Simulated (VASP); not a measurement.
# ZnS (P6_3mc) in VASP: notebook, part 2 of 3

VASP 6.6.1. The steps go on from the part before.

### Step 4. Relaxation of cell and atoms, PBE, target pressure -2 GPa, at which the enthalpy is minimised

INCAR

```
PREC = Accurate
ENCUT = 500
EDIFF = 1E-7
ISMEAR = 0
SIGMA = 0.01
LREAL = False
LASPH = True
NELM = 120
ALGO = Normal
ISIF = 3
LWAVE = False
LCHARG = False
GGA = PE
IBRION = 2
NSW = 80
EDIFFG = -0.01
PSTRESS = -20.0
GGA_COMPAT = False
NELMIN = 4
```

KPOINTS

```
Automatic mesh
0
Gamma
  6 6 4
```

POSCAR

```
ZnS
1.0
    3.8110000000      0.0000000000      0.0000000000
   -1.9055000000      3.3004230000      0.0000000000
    0.0000000000      0.0000000000      6.2340000000
Zn S
2 2
Direct
    0.3333333333      0.6666666667      0.0000000000
    0.6666666667      0.3333333333      0.5000000000
    0.3333333333      0.6666666667      0.3850000000
    0.6666666667      0.3333333333      0.8850000000
```

Potentials or basis: VASP PAW PBE potentials, release 64 (Zn, S).

On the command line:

```
$ cat potpaw_PBE.64/Zn/POTCAR potpaw_PBE.64/S/POTCAR > POTCAR
$ mpirun -np 1 vasp_std > vasp.out
```

OUTCAR:

```text
PREC = Accurate
   ENCUT = 500
   EDIFF = 1E-7
   ISMEAR = 0
   LREAL = False
   LASPH = True
   NELM = 120
   ISIF = 3
   GGA = PE
   IBRION = 2
   NSW = 80
   EDIFFG = -0.01
   PSTRESS = -20.0
   NELMIN = 4

 ion  position               nearest neighbor table
   1  0.333  0.667  0.000-   4 2.31   4 2.31   4 2.31   3 2.40
   2  0.667  0.333  0.500-   3 2.31   3 2.31   3 2.31   4 2.40
   3  0.333  0.667  0.385-   2 2.31   2 2.31   2 2.31   1 2.40
   4  0.667  0.333  0.885-   1 2.31   1 2.31   1 2.31   2 2.40

  LATTYP: Found a hexagonal cell.
 ALAT       =     3.8110000000
 C/A-ratio  =     1.6357911309

  Lattice vectors:

 A1 = (   3.8110000000,   0.0000000000,   0.0000000000)
 A2 = (  -1.9055000000,   3.3004230000,   0.0000000000)
 A3 = (   0.0000000000,   0.0000000000,   6.2340000000)

Analysis of symmetry for initial positions (statically):
=====================================================================
 Subroutine PRICEL returns:
 Original cell was already a primitive cell.

 Routine SETGRP: Setting up the symmetry group for a
 hexagonal supercell.

 Subroutine GETGRP returns: Found 12 space group operations
 (whereof  6 operations were pure point group operations)
 out of a pool of 24 trial point group operations.

The static configuration has the point symmetry C_3v.
 The point group associated with its full space group is C_6v.

Analysis of symmetry for dynamics (positions and initial velocities):
=====================================================================
 Subroutine PRICEL returns:
 Original cell was already a primitive cell.

 Routine SETGRP: Setting up the symmetry group for a
 hexagonal supercell.

 Subroutine GETGRP returns: Found 12 space group operations
 (whereof  6 operations were pure point group operations)
 out of a pool of 24 trial point group operations.

The dynamic configuration has the point symmetry C_3v.
 The point group associated with its full space group is C_6v.

 Subroutine INISYM returns: Found 12 space group operations
 (whereof  6 operations are pure point group operations),
 and found     1 'primitive' translations

----------------------------------------------------------------------------------------

                                     Primitive cell

  volume of cell :      78.4107

  direct lattice vectors                    reciprocal lattice vectors
     3.811000000  0.000000000  0.000000000     0.262398321  0.151495733  0.000000000
    -1.905500000  3.300423000  0.000000000     0.000000000  0.302991465  0.000000000
     0.000000000  0.000000000  6.234000000     0.000000000  0.000000000  0.160410651

  length of vectors
     3.811000000  3.811000161  6.234000000     0.302991478  0.302991465  0.160410651

  position of ions in fractional coordinates (direct lattice)
     0.333333333  0.666666667  0.000000000
     0.666666667  0.333333333  0.500000000
     0.333333333  0.666666667  0.385000000
     0.666666667  0.333333333  0.885000000

  ion indices of the primitive-cell ions
   primitive index   ion index
                 1           1
                 2           2
                 3           3
                 4           4

----------------------------------------------------------------------------------------

 KPOINTS: Automatic mesh

Automatic generation of k-mesh.
 Grid dimensions read from file:
 generate k-points for:    6    6    4

 Generating k-lattice:

  Cartesian coordinates                     Fractional coordinates (reciprocal lattice)
     0.043733053  0.025249289  0.000000000     0.166666667  0.000000000  0.000000000
     0.000000000  0.050498578  0.000000000     0.000000000  0.166666667  0.000000000
     0.000000000  0.000000000  0.040102663     0.000000000  0.000000000  0.250000000

  Length of vectors
     0.050498580  0.050498578  0.040102663

  Shift w.r.t. Gamma in fractional coordinates (k-lattice)
     0.000000000  0.000000000  0.000000000

 Subroutine IBZKPT returns following result:
 ===========================================

 Found     21 irreducible k-points:

 Following reciprocal coordinates:
            Coordinates               Weight
  0.000000  0.000000  0.000000      1.000000
  0.166667  0.000000  0.000000      6.000000
  0.333333  0.000000  0.000000      6.000000
  0.500000  0.000000  0.000000      3.000000
  0.166667  0.166667  0.000000      6.000000
  0.333333  0.166667  0.000000     12.000000
[... 13 lines left out ...]
  0.333333  0.166667  0.500000     12.000000
  0.333333  0.333333  0.500000      2.000000
   k-points           NKPTS =     21   k-points in BZ     NKDIM =     21   number of bands    NBANDS=     22
   number of dos      NEDOS =    301   number of ions     NIONS =      4
   total plane-waves  NPLWV =  37632
   dimension x,y,z NGX =    28 NGY =   28 NGZ =   48
   dimension x,y,z NGXF=    56 NGYF=   56 NGZF=   96
   ions per type =               2   2
   NGX,Y,Z   is equivalent  to a cutoff of  12.21, 12.21, 12.80 a.u.
   NGXF,Y,Z  is equivalent  to a cutoff of  24.43, 24.43, 25.60 a.u.
 SYSTEM =  unknown system
   PREC   = accura    normal or accurate (medium, high low for compatibility)
   ISTART =      0    job   : 0-new  1-cont  2-samecut
   ICHARG =      2    charge: 1-file 2-atom 10-const
   ISPIN  =      1    spin polarized calculation?
   LNONCOLLINEAR =      F non collinear calculations
   LSORBIT =      F    spin-orbit coupling
   LASPH  =      T    aspherical Exc in radial PAW
   ENCUT  =  500.0 eV  36.75 Ry    6.06 a.u.   6.95  6.95 11.37*2*pi/ulx,y,z
   NELM   =    120;   NELMIN=  4; NELMDL= -5     # of ELM steps
   EDIFF  = 0.1E-06   stopping-criterion for ELM
   LREAL  =      F    real-space projection
   EDIFFG = -.1E-01   stopping-criterion for IOM
   NSW    =     80    number of steps for IOM
   IBRION =      2    ionic relax: 0-MD 1-quasi-New 2-CG
   NFREE  =      1    steps in history (QN), initial steepest desc. (CG)
   ISIF   =      3    stress and relaxation
   ISYM   =      2    0-nonsym 1-usesym 2-fastsym
   POTIM  = 0.5000    time-step for ionic-motion
   TEBEG  =    0.0;   TEEND  =   0.0 temperature during run
   PSTRESS=  -20.0 pullay stress
   NELECT =      36.0000    total number of electrons
   NUPDOWN=      -1.0000    fix difference up-down
   EMIN   =  10.00;   EMAX   =-10.00  energy-range for DOS
   EFERMI =   0.00;   METHOD = LEGACY
   ISMEAR =     0;   SIGMA  =   0.01  broadening in eV -4-tet -1-fermi 0-gaus
   EFERMI_NEDOS =   21; number of points for ismear=-14 and -15
   IALGO  =     38    algorithm
   IMIX   =      4    mixing-type and parameters
     AMIX     =   0.40;   BMIX     =  1.00
     AMIX_MAG =   1.60;   BMIX_MAG =  1.00
  volume/ion in A,a.u.               =      19.60       132.29
  Fermi-wavevector in a.u.,A,eV,Ry     =   1.262943  2.386617 21.701646  1.595026
  Thomas-Fermi vector in A             =   2.396326
   LORBIT       =      0    0 simple, 1 ext, 2 COOP (PROOUT), +10 PAW based schemes
   GGA     = PE    functional components
   LHFCALC =     F    Hartree Fock is set to
   AEXX    =    0.0000 exact exchange contribution
   IVDW    =     0    specifies the selected vdW correction
   LEPSILON=     F    determine dielectric tensor
   LRPA    =     F    only Hartree local field effects (RPA)
 conjugate gradient relaxation of ions
 non-spin polarized calculation
 Gauss-broadening in eV      SIGMA  =   0.01
  energy-cutoff  :      500.00
  volume of cell :       78.41
 maximum number of plane-waves:      2012
 NGX is ok and might be reduce to    28

--------------------------------------- Ionic step        1  -------------------------------------------

 number of electron      35.9999977 magnetization

 Free energy of the ion-electron system (eV)
  ---------------------------------------------------
  ext. energy  EPLUGINS =         0.00000000
  ---------------------------------------------------
  free energy    TOTEN  =       -13.65032111 eV

  energy without entropy =      -13.65032111  energy(sigma->0) =      -13.65032111

------------------------ aborting loop because EDIFF is reached ----------------------------------------

  FORCE on cell =-STRESS in cart. coord.  units (eV):
  Direction    XX          YY          ZZ          XY          YZ          ZX
  --------------------------------------------------------------------------------------
  -------------------------------------------------------------------------------------
  Total        1.5671500      1.5671502      0.5411964      0.0000000      0.0000000      0.0000000
  in kB       32.0218046     32.0218082     11.0583447      0.0000000      0.0000000      0.0000000
  external PRESSURE =      45.0339858 kB  Pullay stress =     -20.0000000 kB
[... 265 lines left out ...]
  enthalpy is  TOTEN    =       -14.7143901575 eV   P V=       -1.0411905293

--------------------------------------- Ionic step        8  -------------------------------------------

 number of electron      36.0000010 magnetization

 Free energy of the ion-electron system (eV)
  ---------------------------------------------------
  ext. energy  EPLUGINS =         0.00000000
  ---------------------------------------------------
  free energy    TOTEN  =       -13.67381440 eV

  energy without entropy =      -13.67381440  energy(sigma->0) =      -13.67381440

 E-fermi :   1.6956     XC(G=0):  -9.3650

 val. band max:        1.6248534561   @ k =   0.0000   0.0000   0.0000
 cond. band min:       3.5648494349   @ k =   0.0000   0.0000   0.0000
 fundamental gap:      1.9399959789
 Fermi energy:         1.6955605896

 k-point     1 :       0.0000    0.0000    0.0000
  band No.  band energies     occupation
      1     -11.1675      2.00000
      2     -10.3342      2.00000
      3      -4.5148      2.00000
      4      -4.5059      2.00000
      5      -4.5059      2.00000
      6      -4.4332      2.00000
[... 545 lines left out ...]
  FREE ENERGIE OF THE ION-ELECTRON SYSTEM (eV)
  ---------------------------------------------------
  free  energy   TOTEN  =       -13.6738144022 eV

  energy  without entropy=      -13.6738144022  energy(sigma->0) =      -13.67381440

  enthalpy is  TOTEN    =       -14.7149178111 eV   P V=       -1.0411034089

 reached required accuracy - stopping structural energy minimisation
```

CONTCAR:

```text
ZnS
   1.00000000000000
     3.8880785664940305    0.0000000000000000    0.0000000000000000
    -1.9440392832470152    3.3671749815817313   -0.0000000000000000
     0.0000000000000000    0.0000000000000000    6.3705031849056404
  Zn              S
     2     2
Direct
     0.3333333332999970    0.6666666667000030    0.0050498379399404
     0.6666666667000030    0.3333333332999970    0.5050498379399405
     0.3333333332999970    0.6666666667000030    0.3799501620600576
     0.6666666667000030    0.3333333332999970    0.8799501620600575

  0.00000000E+00  0.00000000E+00  0.00000000E+00
  0.00000000E+00  0.00000000E+00  0.00000000E+00
  0.00000000E+00  0.00000000E+00  0.00000000E+00
  0.00000000E+00  0.00000000E+00  0.00000000E+00
```

Wall time 4.1 min (1 thread of Intel Xeon (Emerald Rapids), shared host); peak memory 0.2 GiB.

Results:

| Quantity | Value |
| --- | --- |
| Free energy | -13.6738 eV |
| Relaxed volume | 20.85 Å³/atom |
| Relaxed cell | a = 3.888 Å, b = 3.888 Å, c = 6.371 Å, α = 90.00°, β = 90.00°, γ = 120.00° |
| Space group after relaxing (to 0.1 Å) | P6_3mc (No. 186) |
| Energy change on relaxing (the run minimises the enthalpy) | -5.9 meV/atom |
| Ionic steps | 8 |
| Pressure after relaxing | -2.0 GPa |
| Band gap on the k mesh | 1.94 eV |

Forces in eV/Å, atoms in the order of the input:
```
Zn   0.000  0.000  0.003
Zn   0.000  0.000  0.003
S    0.000  0.000 -0.003
S    0.000  0.000 -0.003
```

The path:
```
step  energy change (eV)  largest force (eV/Å)  pressure (GPa)  volume (Å³)
   1              0.0000                0.3239            2.50        78.41
   2              0.0031                0.0845           -2.95        84.83
   3             -0.0149                0.1195           -2.12        83.65
   4             -0.0136                0.1162           -2.21        83.76
   5             -0.0177                0.0745           -2.12        83.64
   6             -0.0225                0.0054           -1.98        83.44
   7             -0.0229                0.0168           -1.99        83.41
   8             -0.0235                0.0027           -1.98        83.40
```

Final structure:
```yaml
crystal:
  lattice:
    - [3.88808, 0.00000, 0.00000]
    - [-1.94404, 3.36717, 0.00000]
    - [0.00000, 0.00000, 6.37050]
  atoms:
    - { symbol: Zn, position: [0.33333, 0.66667, 0.00505] }
    - { symbol: Zn, position: [0.66667, 0.33333, 0.50505] }
    - { symbol: S, position: [0.33333, 0.66667, 0.37995] }
    - { symbol: S, position: [0.66667, 0.33333, 0.87995] }
```

Caveat: the cell is relaxed towards a set pressure, so the run minimises the enthalpy, not the energy.

### Step 5. Relaxation of cell and atoms, PBE

INCAR

```
SYSTEM = ZnS
PREC = Accurate
ENCUT = 500
EDIFF = 1E-7
ISMEAR = 0
SIGMA = 0.01
LREAL = .FALSE.
LASPH = .TRUE.
NELM = 120
ALGO = Normal
ISIF = 3
LWAVE = .FALSE.
LCHARG = .FALSE.
GGA = PE
IBRION = 2
NSW = 80
EDIFFG = -0.01
GGA_COMPAT = .FALSE.
NELMIN = 4
```

KPOINTS

```
regular mesh
0
G
  6 6 4
  0 0 0
```

POSCAR is that of step 4.

On the command line:

```
$ cat potpaw_PBE.64/Zn/POTCAR potpaw_PBE.64/S/POTCAR > POTCAR
$ mpirun -np 1 vasp_std > vasp.out
```

It took 3.5 min on 1 thread of Intel Xeon (Emerald Rapids), shared host; peak memory 0.2 GiB.

The run converged. Its results:

```
Free energy                           : -13.6897 eV
Relaxed volume                        : 20.23 Å³/atom
Relaxed cell                          : a = 3.849 Å, b = 3.849 Å, c = 6.308 Å, α = 90.00°, β = 90.00°, γ = 120.00°
Space group after relaxing (to 0.1 Å) : P6_3mc (No. 186)
Energy gained by relaxing             : 9.8 meV/atom
Ionic steps                           : 10
Pressure after relaxing               : 0.0 GPa
Largest force after relaxing          : 0.004 eV/Å
Band gap on the k mesh                : 2.07 eV
```

Forces on the atoms (eV/Å):
```
Zn   0.000  0.000  0.004
Zn   0.000  0.000  0.004
S    0.000  0.000 -0.004
S    0.000  0.000 -0.004
```

The path:
```
step  energy change (eV)  largest force (eV/Å)  pressure (GPa)  volume (Å³)
   1              0.0000                0.3239            2.50        78.41
   2             -0.0317                0.0913           -0.82        81.93
   3             -0.0332                0.1295           -0.26        81.30
   4             -0.0331                0.1258           -0.34        81.36
   5             -0.0364                0.0669           -0.14        81.10
   6             -0.0378                0.0015            0.08        80.84
   7             -0.0392                0.0126            0.02        80.88
   8             -0.0393                0.0169            0.01        80.89
   9             -0.0393                0.0166            0.01        80.89
  10             -0.0394                0.0044           -0.01        80.92
```

Final structure:
```yaml
crystal:
  lattice:
    - [3.84886, 0.00000, 0.00000]
    - [-1.92443, 3.33321, 0.00000]
    - [0.00000, 0.00000, 6.30790]
  atoms:
    - { symbol: Zn, position: [0.33333, 0.66667, 0.00514] }
    - { symbol: Zn, position: [0.66667, 0.33333, 0.50514] }
    - { symbol: S, position: [0.33333, 0.66667, 0.37986] }
    - { symbol: S, position: [0.66667, 0.33333, 0.87986] }
```

Levels at points of the mesh, in eV from the valence-band top:
| k point | band 14 | band 15 | band 16 | band 17 | band 18 | band 19 | band 20 | band 21 | band 22 |
| --- | --- | --- | --- | --- | --- | --- | --- | --- | --- |
| (0.00, 0.00, 0.00) | -0.85 | -0.85 | -0.07 | 0.00 | 0.00 | 2.07 | 3.04 | 6.33 | 6.33 |
| (0.50, 0.00, 0.00) | -4.00 | -3.13 | -2.13 | -1.60 | -0.84 | 3.68 | 4.17 | 5.15 | 6.93 |
| (0.00, 0.00, 0.50) | -2.80 | -0.45 | -0.45 | -0.45 | -0.45 | 3.47 | 3.47 | 6.78 | 6.78 |
| (0.50, 0.00, 0.50) | -4.73 | -1.56 | -1.56 | -1.54 | -1.54 | 3.54 | 3.54 | 5.24 | 5.24 |

As with any semilocal functional, this PBE gap is likely too small. PBE usually gives volumes a little too large and moduli too small.

(Part 2 of 3 ends here.)
